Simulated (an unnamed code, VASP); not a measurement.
# As in VASP and in the unnamed code

INCAR

```
SYSTEM = As
ALGO = Fast
EDIFF = 1E-6
EDIFFG = -0.01
ENCUT = 600
GGA = PE
IBRION = 2
ISIF = 3
ISMEAR = 0
LASPH = .TRUE.
LCHARG = .FALSE.
LREAL = .FALSE.
LWAVE = .FALSE.
NELM = 80
NSW = 100
PREC = Accurate
SIGMA = 0.1
```

File KPOINTS:

```
k-points
0
G
  8 8 4
  0 0 0
```

The input POSCAR:

```
As
1.0
    5.5667730130      0.0000000000      0.0000000000
    0.0000000000      5.5667730130      0.0000000000
    0.0000000000      0.0000000000     12.6801446413
As
8
Direct
    0.2869497544      0.0000000000      0.0000000000
    0.7130502456      0.0000000000      0.0000000000
    0.0000000000      0.2869497544      0.5000000000
    0.0000000000      0.7130502456      0.5000000000
    0.0000000000      0.0000000000      0.3454406147
    0.0000000000      0.0000000000      0.8454406147
    0.0000000000      0.0000000000      0.6545593853
    0.0000000000      0.0000000000      0.1545593853
```

Input for the unnamed code:

```yaml
crystal:
  lattice:
    - [5.566773013, 0.0, 0.0]
    - [0.0, 5.566773013, 0.0]
    - [0.0, 0.0, 12.6801446413]
  atoms:
    - { symbol: As, position: [0.2869497544, 0.0, 0.0] }
    - { symbol: As, position: [0.7130502456, 0.0, 0.0] }
    - { symbol: As, position: [0.0, 0.2869497544, 0.5] }
    - { symbol: As, position: [0.0, 0.7130502456, 0.5] }
    - { symbol: As, position: [0.0, 0.0, 0.3454406147] }
    - { symbol: As, position: [0.0, 0.0, 0.8454406147] }
    - { symbol: As, position: [0.0, 0.0, 0.6545593853] }
    - { symbol: As, position: [0.0, 0.0, 0.1545593853] }
basis:
  ecutwfc: 420
kpoints:
  mp_grid: { grid: [8, 8, 4] }
hamiltonian:
  xc: pbe
scf:
  occupations: { method: gaussian, width: 0.1 }
output:
  forces: true
  stress: true
  eigenvalues: true
  write_density: true
  write_potential: true
  elf: true
  volumetric_format: npy
relax:
  adjacent_minimum: "off"
  f_tol: 0.01
  max_steps: 80
  cell: { stress_tol: 0.05 }
```

Alike in both runs: task relaxation of cell and atoms; functional PBE; k mesh 8 × 8 × 4; occupations gaussian, width 0.1 eV; no spin polarisation.

```csv
,VASP,unnamed code
version,VASP 6.6.1,unnamed code
potentials or method,"VASP PAW PBE potentials, release 64 (As)","scalar-relativistic, plane waves, PAW"
plane-wave cutoff (eV),600,420
valence electrons in the cell,40,120
```

VASP gave:

```
gap on the k mesh at the Fermi level, each at its own relaxed structure (eV)  : none
relaxed volume (Å³/atom)                                                      : 48.33
relaxed length of the cell vector where the two differ most in proportion (Å) : 12.923
```

Estimate the unnamed code's values.

gap on the k mesh at the Fermi level, each at its own relaxed structure (eV): none; relaxed volume (Å³/atom): 48.19; relaxed length of the cell vector where the two differ most in proportion (Å): 12.901.

A gap of «none» marks a metal or a gap that the smearing closes. VASP's potentials hold 40 valence electrons a cell and the unnamed code's 120, so a difference there can come from the potentials and not from the codes. The unnamed code's warnings: xc potential rough in thin density.

How long it took:

|  | VASP | unnamed code |
| --- | --- | --- |
| wall time | not given | 7.1 min |
| run on | 1 core | 1 thread |
| processor | virtual AMD Turin | Arm Neoverse V1 |
| launch command | `mpirun -np 1 vasp_std > vasp.out` | `dft run input.yaml --threads 1 --pin off --max-ram 2560MiB --backend cpu --events-out ev --progress --plain --runs-dir out` |

Each time is that of a single run on a host shared with other jobs, which can slow it. The unnamed code's time covers its whole relaxation, of 6 steps. The unnamed code was a development build.
